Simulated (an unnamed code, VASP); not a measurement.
Two plane-wave programs on CdS

File INCAR:

```
  PREC = Accurate
  ENCUT = 500
  EDIFF = 1E-6
  ISMEAR = 0
  SIGMA = 0.1
  LREAL = False
  LASPH = True
  NELM = 120
  ALGO = Normal
  ISIF = 2
  LWAVE = False
  LCHARG = True
  GGA = PE
  LELF = True
  LVHAR = True
  NBANDS = 16
  GGA_COMPAT = False
```

The input KPOINTS:

```
regular mesh
0
Gamma
  6 6 6
```

File POSCAR:

```
CdS
1.0
    0.0000000000      2.6939229339      2.6939229339
    2.6939229339      0.0000000000      2.6939229339
    2.6939229339      2.6939229339      0.0000000000
Cd S
1 1
Direct
    0.2500000000      0.2500000000      0.2500000000
    0.0000000000      0.0000000000      0.0000000000
```

Input for the unnamed code:

```yaml
crystal:
  lattice:
    - [0.0, 2.6939229339, 2.6939229339]
    - [2.6939229339, 0.0, 2.6939229339]
    - [2.6939229339, 2.6939229339, 0.0]
  atoms:
    - { symbol: Cd, position: [0.25, 0.25, 0.25] }
    - { symbol: S, position: [0.0, 0.0, 0.0] }
basis:
  ecutwfc: 420
kpoints:
  mp_grid: { grid: [6, 6, 6] }
hamiltonian:
  xc: pbe
scf:
  occupations: { method: gaussian, width: 0.1 }
output:
  forces: true
  stress: true
  eigenvalues: true
```

Alike in both runs: task single point; functional PBE; k mesh 6 × 6 × 6; occupations gaussian, width 0.1 eV; no spin polarisation.

|  | VASP | unnamed code |
| --- | --- | --- |
| version | VASP 6.6.1 | unnamed code |
| potentials or method | VASP PAW PBE potentials, release 64 (Cd, S) | scalar-relativistic, plane waves, PAW |
| plane-wave cutoff (eV) | 500 | 420 |
| valence electrons in the cell | 18 | 26 |

The unnamed code gave:

```
gap on the k mesh at the Fermi level (eV) : 1.58
least direct gap on the mesh (eV)         : 1.58
```

Q: Which values does VASP return?

A: gap on the k mesh at the Fermi level (eV): 1.61; least direct gap on the mesh (eV): 1.61.

With one functional, cell and mesh, what is left measures potentials, basis and numerics. VASP's potentials hold 18 valence electrons a cell and the unnamed code's 26, so a difference there can come from the potentials and not from the codes.

Time and hardware:

- unnamed code: 0.62 s of wall time on 1 thread (processor not recorded), started by `dft run input.yaml --threads 1 --pin off --max-ram 1331MiB --backend cpu --events-out ev --progress --plain --runs-dir out`.

Each run was timed once on a host shared with other jobs, which can slow it. A run may also have computed things that aren't shown. The unnamed code was a development build.
